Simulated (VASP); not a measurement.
# PPt18S35 (a cell with a defect) in VASP: further runs

The runs below take PPt18S35 (a cell with a defect) through single point, with PBE.

All numbers are computed with VASP 6.6.1; they aren't measurements. Logs are shortened: lines on timing, memory, paths and dates and some standing lists are left out, and cuts for length are marked.

## Step 1: The cell of the first run

The cell holds a defect, 54 atoms: a = 10.630 Å, b = 10.630 Å, c = 10.078 Å, α = 90.00°, β = 90.00°, γ = 120.00°.

## Step 2: Single point, PBE, collinear spin

Input file INCAR:

```
PREC = Accurate
ENCUT = 400
EDIFF = 1E-6
ISMEAR = 0
SIGMA = 0.05
LREAL = Auto
LASPH = T
NELM = 200
ALGO = Normal
ISIF = 2
LWAVE = F
LCHARG = T
ISPIN = 2
MAGMOM = 0.5 0 0.5 0 0 0 0 0 0.5 0 0 0 0 0 0 0 0 0 0.5 0 0 0 0 0 0 0 0 0 0 0 0 0 0 0 0 0 0 0 0 0 0 0 0 0 0 0 0 0 0 0 0 0 0 0
LORBIT = 11
LMAXMIX = 4
GGA = PE
LELF = T
LVHAR = T
NBANDS = 234
GGA_COMPAT = F
LUSENCCL = F
```

Input file KPOINTS:

```
Automatic mesh
0
Gamma
  3 3 1
```

Input file POSCAR:

```
PPt18S35
1.0
   10.6296000000      0.0000000000      0.0000000000
   -5.3148000000      9.2055040000      0.0000000000
    0.0000000000      0.0000000000     10.0776000000
Pt P S
18 1 35
Direct
    0.0000824294     -0.0000055602      0.0095486048
    0.0001913253      0.0002090129      0.4941529447
    0.0000813285      0.3334870989      0.0095390395
    0.0001908904      0.3333789103      0.4941576957
   -0.0002329574      0.6665831790      0.0029046249
    0.0001959595      0.6667969898      0.4954344868
    0.3335070308      0.0000623296      0.0052070915
    0.3334369729      0.0001335927      0.4944865122
    0.3335769522      0.3334873620      0.0095444495
    0.3333613499      0.3333788791      0.4941544034
    0.3335060902      0.6668411430      0.0052056572
    0.3334369278      0.6667010308      0.4944842668
    0.6667269103      0.0000626033      0.0052064709
    0.6668690867      0.0001336403      0.4944846197
    0.6669851852      0.3338022139      0.0029036297
    0.6667729921      0.3333739503      0.4954335232
    0.6669847654      0.6665834361      0.0029094278
    0.6667727890      0.6667967381      0.4954299771
    0.1112462202      0.2223225789      0.1279702924
    0.1112482554      0.2223216759      0.6172986067
    0.1111700129      0.5569230665      0.1276275717
    0.1113421404      0.5551684969      0.6178504070
    0.1111721120      0.8876454903      0.1276343916
    0.1113402777      0.8895720094      0.6178474667
    0.4459248466      0.2223983040      0.1276328497
    0.4439989014      0.2222302655      0.6178482144
    0.4459203929      0.5569242272      0.1276323697
    0.4439993623      0.5551684185      0.6178456298
    0.4445796952      0.8889894055      0.1262039042
    0.4445809006      0.8889908094      0.6177755628
    0.7766455424      0.2223995892      0.1276290123
    0.7784013938      0.2222291965      0.6178503525
    0.7779125462      0.5556558723      0.1242025798
    0.7779123528      0.5556570638      0.6186505681
    0.7766442633      0.8876490208      0.1276348575
    0.7784019981      0.8895707817      0.6178452193
    0.2214330305      0.1121373081      0.3709060148
    0.2209637624      0.1126047067      0.8867682557
    0.2214316568      0.4426894830      0.3709114225
    0.2209642452      0.4417545391      0.8867658171
    0.2225037469      0.7779498927      0.3724356666
    0.2227577999      0.7780780161      0.8813075413
    0.5556190952      0.1110650868      0.3724362091
    0.5554914549      0.1108113736      0.8813076241
    0.5562229154      0.4448083389      0.3733407638
    0.5600617852      0.4467333981      0.8766852198
    0.5556194469      0.7779503419      0.3724323459
    0.5554918587      0.7780769880      0.8813098818
    0.8908803032      0.1121380389      0.3709095583
    0.8918133510      0.1126041206      0.8867673703
    0.8887605447      0.4448102079      0.3733447238
    0.8868371547      0.4467318685      0.8766812946
    0.8887608564      0.7773461402      0.3733404242
    0.8868361945      0.7735064763      0.8766868449
```

Potentials or basis: VASP PAW PBE potentials, release 64 (Pt, P, S).

Command:

```bash
cat potpaw_PBE.64/Pt/POTCAR potpaw_PBE.64/P/POTCAR potpaw_PBE.64/S/POTCAR > POTCAR
mpirun -np 1 vasp_std > vasp.out
```

OUTCAR:

```text
PREC = Accurate
   ENCUT = 400
   EDIFF = 1E-6
   ISMEAR = 0
   LREAL = Auto
   LASPH = T
   NELM = 200
   ISIF = 2
   ISPIN = 2
   LORBIT = 11
   GGA = PE

 ion  position               nearest neighbor table
   1  0.000  1.000  0.010-  19 2.37  35 2.38  23 2.38  50 2.38  38 2.38  54 2.48
   2  0.000  0.000  0.494-  49 2.39  37 2.39  53 2.39  20 2.39  24 2.39  36 2.39
   3  0.000  0.333  0.010-  19 2.37  21 2.38  31 2.38  50 2.38  40 2.38  52 2.48
   4  0.000  0.333  0.494-  39 2.39  49 2.39  51 2.39  20 2.39  32 2.39  22 2.39
   5  1.000  0.667  0.003-  33 2.38  54 2.39  52 2.39  42 2.39  21 2.39  23 2.39
   6  0.000  0.667  0.495-  51 2.39  53 2.39  41 2.39  24 2.39  22 2.39  34 2.39
[... 10 lines left out ...]
  17  0.667  0.667  0.003-  33 2.38  46 2.39  54 2.39  48 2.39  27 2.39  35 2.39
[... 35 lines left out ...]
  53  0.889  0.777  0.373-   6 2.39  18 2.39   2 2.39
  54  0.887  0.774  0.877-   5 2.39  17 2.39   1 2.48

  LATTYP: Found a hexagonal cell.
 ALAT       =    10.6296000000
 C/A-ratio  =     0.9480695417

  Lattice vectors:

 A1 = (  10.6296000000,   0.0000000000,   0.0000000000)
 A2 = (  -5.3148000000,   9.2055040000,   0.0000000000)
 A3 = (   0.0000000000,   0.0000000000,  10.0776000000)

Analysis of symmetry for initial positions (statically):
=====================================================================
 Subroutine PRICEL returns:
 Original cell was already a primitive cell.

 Routine SETGRP: Setting up the symmetry group for a
 hexagonal supercell.

 Subroutine GETGRP returns: Found  6 space group operations
 (whereof  1 operations were pure point group operations)
 out of a pool of 24 trial point group operations.

The static configuration has the point symmetry C_1 .
 The point group associated with its full space group is C_3v.

Analysis of symmetry for dynamics (positions and initial velocities):
=====================================================================
 Subroutine PRICEL returns:
 Original cell was already a primitive cell.

 Routine SETGRP: Setting up the symmetry group for a
 hexagonal supercell.

 Subroutine GETGRP returns: Found  6 space group operations
 (whereof  1 operations were pure point group operations)
 out of a pool of 24 trial point group operations.

The dynamic configuration has the point symmetry C_1 .
 The point group associated with its full space group is C_3v.

Analysis of structural, dynamic, and magnetic symmetry:
=====================================================================
 Subroutine PRICEL returns:
 Original cell was already a primitive cell.

 Routine SETGRP: Setting up the symmetry group for a
 hexagonal supercell.

 Subroutine GETGRP returns: Found  6 space group operations
 (whereof  1 operations were pure point group operations)
 out of a pool of 24 trial point group operations.

The overall configuration has the point symmetry C_1 .
 The point group associated with its full space group is C_3v.

 Subroutine INISYM returns: Found  6 space group operations
 (whereof  1 operations are pure point group operations),
 and found     1 'primitive' translations

----------------------------------------------------------------------------------------

                                     Primitive cell

  volume of cell :     986.1015

  direct lattice vectors                    reciprocal lattice vectors
    10.629600000  0.000000000  0.000000000     0.094076917  0.054315331 -0.000000000
    -5.314800000  9.205504000  0.000000000     0.000000000  0.108630663  0.000000000
     0.000000000  0.000000000 10.077600000     0.000000000 -0.000000000  0.099229975

  length of vectors
    10.629600000 10.629600319 10.077600000     0.108630666  0.108630663  0.099229975

  position of ions in fractional coordinates (direct lattice)
     0.000082429  0.999994440  0.009548605
     0.000191325  0.000209013  0.494152945
     0.000081329  0.333487099  0.009539039
     0.000190890  0.333378910  0.494157696
     0.999767043  0.666583179  0.002904625
[... 144 lines left out ...]
   NGX,Y,Z   is equivalent  to a cutoff of  10.95, 10.95, 11.55 a.u.
   NGXF,Y,Z  is equivalent  to a cutoff of  21.90, 21.90, 23.10 a.u.
 SYSTEM =  unknown system
   PREC   = accura    normal or accurate (medium, high low for compatibility)
   ISTART =      0    job   : 0-new  1-cont  2-samecut
   ICHARG =      2    charge: 1-file 2-atom 10-const
   ISPIN  =      2    spin polarized calculation?
   LNONCOLLINEAR =      F non collinear calculations
   LSORBIT =      F    spin-orbit coupling
   LASPH  =      T    aspherical Exc in radial PAW
   ENCUT  =  400.0 eV  29.40 Ry    5.42 a.u.  17.33 17.33 16.43*2*pi/ulx,y,z
   NELM   =    200;   NELMIN=  2; NELMDL= -5     # of ELM steps
   EDIFF  = 0.1E-05   stopping-criterion for ELM
   LREAL  =      T    real-space projection
   EDIFFG = 0.1E-04   stopping-criterion for IOM
   NSW    =      0    number of steps for IOM
   IBRION =     -1    ionic relax: 0-MD 1-quasi-New 2-CG
   NFREE  =      0    steps in history (QN), initial steepest desc. (CG)
   ISIF   =      2    stress and relaxation
   ISYM   =      2    0-nonsym 1-usesym 2-fastsym
   POTIM  = 0.5000    time-step for ionic-motion
   TEBEG  =    0.0;   TEEND  =   0.0 temperature during run
   PSTRESS=    0.0 pullay stress
   NELECT =     395.0000    total number of electrons
   NUPDOWN=      -1.0000    fix difference up-down
   EMIN   =  10.00;   EMAX   =-10.00  energy-range for DOS
   EFERMI =   0.00;   METHOD = LEGACY
   ISMEAR =     0;   SIGMA  =   0.05  broadening in eV -4-tet -1-fermi 0-gaus
   EFERMI_NEDOS =   21; number of points for ismear=-14 and -15
   IALGO  =     38    algorithm
   IMIX   =      4    mixing-type and parameters
     AMIX     =   0.40;   BMIX     =  1.00
     AMIX_MAG =   1.60;   BMIX_MAG =  1.00
  volume/ion in A,a.u.               =      18.26       123.23
  Fermi-wavevector in a.u.,A,eV,Ry     =   1.206795  2.280511 19.814885  1.456353
  Thomas-Fermi vector in A             =   2.342451
   LORBIT       =     11    0 simple, 1 ext, 2 COOP (PROOUT), +10 PAW based schemes
   GGA     = PE    functional components
   LHFCALC =     F    Hartree Fock is set to
   AEXX    =    0.0000 exact exchange contribution
   IVDW    =     0    specifies the selected vdW correction
   LEPSILON=     F    determine dielectric tensor
   LRPA    =     F    only Hartree local field effects (RPA)
 spin polarized calculation
 Gauss-broadening in eV      SIGMA  =   0.05
  energy-cutoff  :      400.00
  volume of cell :      986.10
 maximum number of plane-waves:     17955
 NGX is ok and might be reduce to    70
   NGX = 35   NGY = 35   NGZ = 33

 number of electron     395.0000019 magnetization       0.0045939

 Free energy of the ion-electron system (eV)
  ---------------------------------------------------
  ext. energy  EPLUGINS =         0.00000000
  ---------------------------------------------------
  free energy    TOTEN  =      -277.48372212 eV

  energy without entropy =     -277.46166001  energy(sigma->0) =     -277.47269106

 E-fermi :   6.8720     XC(G=0): -10.6730

 val. band max:        6.8565334794   @ k =   0.3333   0.0000   0.0000
 cond. band min:       6.8978233456   @ k =   0.3333   0.3333   0.0000
 fundamental gap:      0.0412898662
 Fermi energy:         6.8720074732

 spin component 1

 k-point     1 :       0.0000    0.0000    0.0000
  band No.  band energies     occupation
      1      -8.4621      1.00000
      2      -7.9938      1.00000
      3      -7.2920      1.00000
      4      -7.2863      1.00000
      5      -7.2862      1.00000
      6      -7.2666      1.00000
[... 625 lines left out ...]
    208       8.3136      0.00000
    209       8.3353      0.00000
 Fermi energy:         6.8720074732

 spin component 2

 k-point     1 :       0.0000    0.0000    0.0000
  band No.  band energies     occupation
      1      -8.4620      1.00000
      2      -7.9937      1.00000
      3      -7.2919      1.00000
      4      -7.2862      1.00000
      5      -7.2861      1.00000
      6      -7.2665      1.00000
[... 625 lines left out ...]
    208       8.3137      0.00000
    209       8.3354      0.00000
 [bands above 209 left out]

------------------------ aborting loop because EDIFF is reached ----------------------------------------

  FORCE on cell =-STRESS in cart. coord.  units (eV):
  Direction    XX          YY          ZZ          XY          YZ          ZX
  --------------------------------------------------------------------------------------
  -------------------------------------------------------------------------------------
  Total       27.9908268     27.9908291     11.6107609      0.0000000     -0.0000000     -0.0000000
  in kB       45.4783501     45.4783537     18.8646892      0.0000000     -0.0000000     -0.0000000
  external PRESSURE =      36.6071310 kB  Pullay stress =       0.0000000 kB

 VOLUME and BASIS-vectors are now :
 -----------------------------------------------------------------------------
  energy-cutoff  :      400.00
  volume of cell :      986.10
      direct lattice vectors                 reciprocal lattice vectors
    10.629600000  0.000000000  0.000000000     0.094076917  0.054315331 -0.000000000
    -5.314800000  9.205504000  0.000000000     0.000000000  0.108630663  0.000000000
     0.000000000  0.000000000 10.077600000     0.000000000 -0.000000000  0.099229975

 POSITION                                       TOTAL-FORCE (eV/Angst)
 -----------------------------------------------------------------------------------
     -5.31389      9.20545      0.09623         0.000000     -0.010174     -0.004408
      0.00092      0.00192      4.97988         0.000000      0.000464     -0.003314
     -1.77155      3.06992      0.09613        -0.008811      0.005087     -0.004408
     -1.76981      3.06892      4.97992         0.000402     -0.000232     -0.003314
      7.08437      6.13623      0.02927        -0.003559     -0.002055     -0.002759
     -3.54181      6.13820      4.99279        -0.001137     -0.000657      0.000290
[... 46 lines left out ...]
      5.31573      7.15586      3.76238        -0.000000      0.000831      0.041161
      5.31568      7.12052      8.83490        -0.000000     -0.008351      0.040687
 -----------------------------------------------------------------------------------
    total drift:                               -0.171852     -0.000477     -0.023886

  FREE ENERGIE OF THE ION-ELECTRON SYSTEM (eV)
  ---------------------------------------------------
  free  energy   TOTEN  =      -277.4837221182 eV

  energy  without entropy=     -277.4616600065  energy(sigma->0) =     -277.47269106

 total charge

# of ion       s       p       d       tot
------------------------------------------
    1        0.712   0.789   8.006   9.507
    2        0.697   0.785   7.980   9.462
    3        0.712   0.789   8.006   9.507
    4        0.697   0.785   7.980   9.462
    5        0.695   0.781   7.980   9.457
    6        0.696   0.782   7.981   9.459
[... 46 lines left out ...]
   53        1.365   2.269   0.000   3.634
   54        1.365   2.275   0.000   3.641
--------------------------------------------------
tot         61.437  94.818 143.736 299.991

 magnetization (x)

# of ion       s       p       d       tot
------------------------------------------
    1        0.000   0.000   0.000   0.000
    2       -0.000   0.000  -0.000  -0.000
    3        0.000   0.000   0.000   0.000
    4       -0.000   0.000  -0.000  -0.000
    5       -0.000   0.000  -0.000   0.000
    6        0.000   0.000  -0.000   0.000
[... 46 lines left out ...]
   53        0.000   0.000   0.000   0.000
   54        0.000   0.000   0.000   0.000
--------------------------------------------------
tot          0.000   0.002   0.000   0.003
```

Wall time 8.3 min (1 × NVIDIA H100 80GB with 1 thread of AMD EPYC 7R13 (Zen 3), shared host); peak memory 2 GiB.

What came out:

- Free energy: -277.4837 eV
- Pressure: 3.7 GPa
- Largest force: 0.044 eV/Å
- Net moment: 0.00 μB per cell
- Valence electrons inside the program's atomic spheres: Pt 9.51, 9.46, 9.45 (each value once); P 2.41; S 3.64, 3.63 (each value once)

Forces on the atoms (eV/Å):
```
Pt   0.000 -0.010 -0.004
Pt   0.000  0.000 -0.003
Pt  -0.009  0.005 -0.004
Pt   0.000  0.000 -0.003
Pt  -0.004 -0.002 -0.003
Pt  -0.001 -0.001  0.000
Pt  -0.001  0.001  0.001
Pt   0.002 -0.001  0.001
Pt   0.009  0.005 -0.004
Pt   0.000  0.000 -0.003
Pt   0.000 -0.002  0.001
Pt   0.000  0.002  0.001
Pt   0.001  0.001  0.001
Pt  -0.002 -0.001  0.001
Pt   0.000  0.004 -0.003
Pt   0.000  0.001  0.000
Pt   0.004 -0.002 -0.003
Pt   0.001 -0.001  0.000
P    0.000  0.000 -0.037
S    0.000  0.000 -0.043
S    0.003 -0.003 -0.039
S    0.000 -0.001 -0.040
S   -0.001  0.004 -0.039
S   -0.001  0.000 -0.040
S   -0.004 -0.001 -0.039
S    0.000  0.000 -0.040
S   -0.003 -0.003 -0.039
S    0.000 -0.001 -0.040
S    0.000  0.000 -0.041
S    0.000  0.000 -0.040
S    0.004 -0.001 -0.039
S    0.000  0.000 -0.040
S    0.000  0.000 -0.042
S    0.000  0.000 -0.041
S    0.001  0.004 -0.039
S    0.001  0.000 -0.040
S    0.001  0.000  0.041
S   -0.001  0.000  0.044
S    0.000  0.001  0.041
S    0.000 -0.001  0.044
S   -0.001 -0.001  0.040
S   -0.001  0.000  0.040
S    0.000  0.001  0.040
S    0.000  0.001  0.040
S   -0.001  0.000  0.041
S    0.007  0.004  0.041
S    0.001 -0.001  0.040
S    0.001  0.000  0.040
S   -0.001  0.000  0.041
S    0.001  0.000  0.044
S    0.001  0.000  0.041
S   -0.007  0.004  0.041
S    0.000  0.001  0.041
S    0.000 -0.008  0.041
```

Caveat: the k points lie up to 0.62 Å⁻¹ apart; spin-orbit coupling is left out, which moves the levels of the heavy elements.

(Continued in part 2 of 2.)
